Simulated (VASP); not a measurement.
# CaO (Fm-3m) in VASP: settings compared

Aim: see how the results for CaO move with the level of theory and the settings. Levels: PBEsol, BLYP, PBE, RPBE. Tasks: single point.

Program: VASP 6.6.1. These are calculated values, not measurements. Logs are shortened: lines on timing, memory, paths and dates and some standing lists are left out, and cuts for length are marked.

## (1) The cell of the first run

Symmetry: Fm-3m, No. 225, cubic system. The conventional cell has a = 4.813 Å, b = 4.813 Å, c = 4.813 Å, α = 90.00°, β = 90.00°, γ = 90.00°. Within 3.2 Å of Ca (site symmetry m-3m) lie 6 O at 2.41 Å. Within 3.2 Å of O (site symmetry m-3m) lie 6 Ca at 2.41 Å.

## (2) Single point, PBEsol

File INCAR:

```
SYSTEM = CaO
PREC = Accurate
ENCUT = 600
EDIFF = 1E-6
ISMEAR = 0
SIGMA = 0.01
LREAL = .FALSE.
LASPH = .TRUE.
NELM = 120
ALGO = Normal
ISIF = 2
LWAVE = .FALSE.
LCHARG = .TRUE.
GGA = PS
LELF = .TRUE.
LVHAR = .TRUE.
NBANDS = 15
GGA_COMPAT = .FALSE.
```

File KPOINTS:

```
regular mesh
0
G
  6 6 6
  0 0 0
```

File POSCAR:

```
CaO
1.0
    0.0000000000      2.4065000000      2.4065000000
    2.4065000000      0.0000000000      2.4065000000
    2.4065000000      2.4065000000      0.0000000000
Ca O
1 1
Direct
    0.0000000000      0.0000000000      0.0000000000
    0.5000000000      0.5000000000      0.5000000000
```

Potentials or basis: VASP PAW PBE potentials, release 64 (Ca_sv, O).

Started as:

```console
> cat potpaw_PBE.64/Ca_sv/POTCAR potpaw_PBE.64/O/POTCAR > POTCAR
> mpirun -np 1 vasp_std > vasp.out
```

OUTCAR:

```text
SYSTEM = CaO
   PREC = Accurate
   ENCUT = 600
   EDIFF = 1E-6
   ISMEAR = 0
   LREAL = .FALSE.
   LASPH = .TRUE.
   NELM = 120
   ISIF = 2
   GGA = PS

 ion  position               nearest neighbor table
   1  0.000  0.000  0.000-   2 2.41   2 2.41   2 2.41   2 2.41   2 2.41   2 2.41
   2  0.500  0.500  0.500-   1 2.41   1 2.41   1 2.41   1 2.41   1 2.41   1 2.41

  LATTYP: Found a face centered cubic cell.
 ALAT       =     4.8130000000

  Lattice vectors:

 A1 = (   0.0000000000,   2.4065000000,   2.4065000000)
 A2 = (   2.4065000000,   0.0000000000,   2.4065000000)
 A3 = (   2.4065000000,   2.4065000000,   0.0000000000)

Analysis of symmetry for initial positions (statically):
=====================================================================
 Subroutine PRICEL returns:
 Original cell was already a primitive cell.

 Routine SETGRP: Setting up the symmetry group for a
 face centered cubic supercell.

 Subroutine GETGRP returns: Found 48 space group operations
 (whereof 48 operations were pure point group operations)
 out of a pool of 48 trial point group operations.

The static configuration has the point symmetry O_h .

Analysis of symmetry for dynamics (positions and initial velocities):
=====================================================================
 Subroutine PRICEL returns:
 Original cell was already a primitive cell.

 Routine SETGRP: Setting up the symmetry group for a
 face centered cubic supercell.

 Subroutine GETGRP returns: Found 48 space group operations
 (whereof 48 operations were pure point group operations)
 out of a pool of 48 trial point group operations.

The dynamic configuration has the point symmetry O_h .

 Subroutine INISYM returns: Found 48 space group operations
 (whereof 48 operations are pure point group operations),
 and found     1 'primitive' translations

----------------------------------------------------------------------------------------

                                     Primitive cell

  volume of cell :      27.8732

  direct lattice vectors                    reciprocal lattice vectors
     0.000000000  2.406500000  2.406500000    -0.207770621  0.207770621  0.207770621
     2.406500000  0.000000000  2.406500000     0.207770621 -0.207770621  0.207770621
     2.406500000  2.406500000  0.000000000     0.207770621  0.207770621 -0.207770621

  length of vectors
     3.403304938  3.403304938  3.403304938     0.359869272  0.359869272  0.359869272

  position of ions in fractional coordinates (direct lattice)
     0.000000000  0.000000000  0.000000000
     0.500000000  0.500000000  0.500000000

  ion indices of the primitive-cell ions
   primitive index   ion index
                 1           1
                 2           2

----------------------------------------------------------------------------------------

 KPOINTS: regular mesh

Automatic generation of k-mesh.
 Grid dimensions read from file:
 generate k-points for:    6    6    6

 Generating k-lattice:

  Cartesian coordinates                     Fractional coordinates (reciprocal lattice)
    -0.034628437  0.034628437  0.034628437     0.166666667  0.000000000  0.000000000
     0.034628437 -0.034628437  0.034628437     0.000000000  0.166666667  0.000000000
     0.034628437  0.034628437 -0.034628437     0.000000000  0.000000000  0.166666667

  Length of vectors
     0.059978212  0.059978212  0.059978212

  Shift w.r.t. Gamma in fractional coordinates (k-lattice)
     0.000000000  0.000000000  0.000000000

 Subroutine IBZKPT returns following result:
 ===========================================

 Found     16 irreducible k-points:

 Following reciprocal coordinates:
            Coordinates               Weight
  0.000000  0.000000  0.000000      1.000000
  0.166667  0.000000  0.000000      8.000000
  0.333333  0.000000  0.000000      8.000000
  0.500000  0.000000  0.000000      4.000000
  0.166667  0.166667  0.000000      6.000000
  0.333333  0.166667  0.000000     24.000000
[... 8 lines left out ...]
 -0.333333  0.333333  0.166667     24.000000
 -0.333333  0.500000  0.166667     12.000000
   k-points           NKPTS =     16   k-points in BZ     NKDIM =     16   number of bands    NBANDS=     15
   number of dos      NEDOS =    301   number of ions     NIONS =      2
   total plane-waves  NPLWV =  21952
   dimension x,y,z NGX =    28 NGY =   28 NGZ =   28
   dimension x,y,z NGXF=    56 NGYF=   56 NGZF=   56
   ions per type =               1   1
   NGX,Y,Z   is equivalent  to a cutoff of  13.68, 13.68, 13.68 a.u.
   NGXF,Y,Z  is equivalent  to a cutoff of  27.36, 27.36, 27.36 a.u.
 SYSTEM =  CaO
   PREC   = accura    normal or accurate (medium, high low for compatibility)
   ISTART =      0    job   : 0-new  1-cont  2-samecut
   ICHARG =      2    charge: 1-file 2-atom 10-const
   ISPIN  =      1    spin polarized calculation?
   LNONCOLLINEAR =      F non collinear calculations
   LSORBIT =      F    spin-orbit coupling
   LASPH  =      T    aspherical Exc in radial PAW
   ENCUT  =  600.0 eV  44.10 Ry    6.64 a.u.   6.80  6.80  6.80*2*pi/ulx,y,z
   NELM   =    120;   NELMIN=  2; NELMDL= -5     # of ELM steps
   EDIFF  = 0.1E-05   stopping-criterion for ELM
   LREAL  =      F    real-space projection
   EDIFFG = 0.1E-04   stopping-criterion for IOM
   NSW    =      0    number of steps for IOM
   IBRION =     -1    ionic relax: 0-MD 1-quasi-New 2-CG
   NFREE  =      0    steps in history (QN), initial steepest desc. (CG)
   ISIF   =      2    stress and relaxation
   ISYM   =      2    0-nonsym 1-usesym 2-fastsym
   POTIM  = 0.5000    time-step for ionic-motion
   TEBEG  =    0.0;   TEEND  =   0.0 temperature during run
   PSTRESS=    0.0 pullay stress
   NELECT =      16.0000    total number of electrons
   NUPDOWN=      -1.0000    fix difference up-down
   EMIN   =  10.00;   EMAX   =-10.00  energy-range for DOS
   EFERMI =   0.00;   METHOD = LEGACY
   ISMEAR =     0;   SIGMA  =   0.01  broadening in eV -4-tet -1-fermi 0-gaus
   EFERMI_NEDOS =   21; number of points for ismear=-14 and -15
   IALGO  =     38    algorithm
   IMIX   =      4    mixing-type and parameters
     AMIX     =   0.40;   BMIX     =  1.00
     AMIX_MAG =   1.60;   BMIX_MAG =  1.00
  volume/ion in A,a.u.               =      13.94        94.05
  Fermi-wavevector in a.u.,A,eV,Ry     =   1.360564  2.571093 25.186211  1.851134
  Thomas-Fermi vector in A             =   2.487215
   LORBIT       =      0    0 simple, 1 ext, 2 COOP (PROOUT), +10 PAW based schemes
   GGA     = PS    functional components
   LHFCALC =     F    Hartree Fock is set to
   AEXX    =    0.0000 exact exchange contribution
   IVDW    =     0    specifies the selected vdW correction
   LEPSILON=     F    determine dielectric tensor
   LRPA    =     F    only Hartree local field effects (RPA)
 non-spin polarized calculation
 Gauss-broadening in eV      SIGMA  =   0.01
  energy-cutoff  :      600.00
  volume of cell :       27.87
 maximum number of plane-waves:       941
   NGX = 13   NGY = 13   NGZ = 13

 number of electron      15.9999998 magnetization

 Free energy of the ion-electron system (eV)
  ---------------------------------------------------
  ext. energy  EPLUGINS =         0.00000000
  ---------------------------------------------------
  free energy    TOTEN  =       -13.40896123 eV

  energy without entropy =      -13.40896123  energy(sigma->0) =      -13.40896123

 E-fermi :   2.2692     XC(G=0): -10.7153

 val. band max:        2.1707977272   @ k =   0.0000   0.0000   0.0000
 cond. band min:       5.7070638767   @ k =   0.5000   0.5000   0.0000
 fundamental gap:      3.5362661495
 Fermi energy:         2.2691860138

 k-point     1 :       0.0000    0.0000    0.0000
  band No.  band energies     occupation
      1     -35.2322      2.00000
      2     -16.0765      2.00000
      3     -16.0765      2.00000
      4     -16.0765      2.00000
      5     -13.2657      2.00000
      6       2.1708      2.00000
      7       2.1708      2.00000
      8       2.1708      2.00000
      9       6.7016      0.00000
     10       8.3545      0.00000
     11       8.3545      0.00000
     12       8.3545      0.00000
     13       9.8835      0.00000
     14       9.8835      0.00000
     15      16.9763      0.00000

 k-point     2 :       0.1667    0.0000    0.0000
  band No.  band energies     occupation
      1     -35.2062      2.00000
      2     -16.4313      2.00000
      3     -16.0903      2.00000
      4     -16.0903      2.00000
      5     -12.8920      2.00000
      6       1.2906      2.00000
      7       1.8176      2.00000
      8       1.8176      2.00000
      9       7.8218      0.00000
     10       8.3180      0.00000
     11       8.8197      0.00000
     12       8.8197      0.00000
     13      10.5139      0.00000
     14      10.5139      0.00000
     15      17.8855      0.00000

 k-point     3 :       0.3333    0.0000    0.0000
  band No.  band energies     occupation
      1     -35.1536      2.00000
      2     -16.9825      2.00000
      3     -16.1178      2.00000
      4     -16.1178      2.00000
      5     -12.2986      2.00000
      6       0.0149      2.00000
      7       1.2201      2.00000
      8       1.2201      2.00000
      9       8.6381      0.00000
     10       9.7391      0.00000
     11       9.8908      0.00000
     12       9.8908      0.00000
     13      11.8168      0.00000
     14      11.8168      0.00000
     15      17.2601      0.00000

 k-point     4 :       0.5000    0.0000    0.0000
  band No.  band energies     occupation
      1     -35.1271      2.00000
      2     -17.2140      2.00000
      3     -16.1313      2.00000
      4     -16.1313      2.00000
      5     -12.0430      2.00000
      6      -0.5137      2.00000
      7       0.9596      2.00000
      8       0.9596      2.00000
      9       9.1687      0.00000
     10      10.4714      0.00000
     11      10.5250      0.00000
     12      10.5250      0.00000
     13      12.6127      0.00000
     14      12.6127      0.00000
     15      16.2662      0.00000
[... 163 lines left out ...]
 k-point    14 :       0.5000    0.3333    0.1667
  band No.  band energies     occupation
      1     -35.1203      2.00000
      2     -16.8334      2.00000
      3     -16.3389      2.00000
      4     -16.2130      2.00000
      5     -12.4958      2.00000
      6       0.3049      2.00000
      7       1.1902      2.00000
      8       1.4108      2.00000
      9       7.4964      0.00000
     10       9.6376      0.00000
     11      10.6186      0.00000
     12      10.8648      0.00000
     13      11.8877      0.00000
     14      13.3526      0.00000
     15      17.1844      0.00000

 k-point    15 :      -0.3333    0.3333    0.1667
  band No.  band energies     occupation
      1     -35.1030      2.00000
      2     -16.8296      2.00000
      3     -16.4125      2.00000
      4     -16.2742      2.00000
      5     -12.4735      2.00000
      6       0.4206      2.00000
      7       1.0612      2.00000
      8       1.1521      2.00000
      9       8.6335      0.00000
     10       8.6478      0.00000
     11      10.8280      0.00000
     12      11.2840      0.00000
     13      12.2783      0.00000
     14      14.9496      0.00000
     15      15.7316      0.00000

 k-point    16 :      -0.3333    0.5000    0.1667
  band No.  band energies     occupation
      1     -35.0952      2.00000
      2     -16.5977      2.00000
      3     -16.4663      2.00000
      4     -16.4064      2.00000
      5     -12.7188      2.00000
      6       0.9378      2.00000
      7       1.0852      2.00000
      8       1.3457      2.00000
      9       7.1128      0.00000
     10       9.7902      0.00000
     11      10.4933      0.00000
     12      11.7430      0.00000
     13      11.8830      0.00000
     14      14.9635      0.00000
     15      15.6392      0.00000

------------------------ aborting loop because EDIFF is reached ----------------------------------------

  FORCE on cell =-STRESS in cart. coord.  units (eV):
  Direction    XX          YY          ZZ          XY          YZ          ZX
  --------------------------------------------------------------------------------------
  -------------------------------------------------------------------------------------
  Total       -0.4609675     -0.4609675     -0.4609675     -0.0000000      0.0000000     -0.0000000
  in kB      -26.4967906    -26.4967906    -26.4967906     -0.0000000      0.0000000     -0.0000000
  external PRESSURE =     -26.4967906 kB  Pullay stress =       0.0000000 kB

 VOLUME and BASIS-vectors are now :
 -----------------------------------------------------------------------------
  energy-cutoff  :      600.00
  volume of cell :       27.87
      direct lattice vectors                 reciprocal lattice vectors
     0.000000000  2.406500000  2.406500000    -0.207770621  0.207770621  0.207770621
     2.406500000  0.000000000  2.406500000     0.207770621 -0.207770621  0.207770621
     2.406500000  2.406500000  0.000000000     0.207770621  0.207770621 -0.207770621

 POSITION                                       TOTAL-FORCE (eV/Angst)
 -----------------------------------------------------------------------------------
      0.00000      0.00000      0.00000         0.000000      0.000000      0.000000
      2.40650      2.40650      2.40650         0.000000     -0.000000     -0.000000
 -----------------------------------------------------------------------------------
    total drift:                                0.000000      0.000000      0.000000

  FREE ENERGIE OF THE ION-ELECTRON SYSTEM (eV)
  ---------------------------------------------------
  free  energy   TOTEN  =       -13.4089612275 eV

  energy  without entropy=      -13.4089612275  energy(sigma->0) =      -13.40896123
```

Run time: 7.6 s. Hardware: 1 thread of AMD EPYC 7R13 (Zen 3), shared host; peak memory 0.13 GiB.

What came out:

- Free energy: -13.4090 eV
- Pressure: -2.6 GPa
- Band gap on the k mesh: 3.54 eV (least direct gap 3.92 eV)

Caveat: the PAW data sets were made with another functional, which shifts forces and pressure a little. As with any semilocal functional, this PBEsol gap is likely too small.

[end of part 1 of 2]
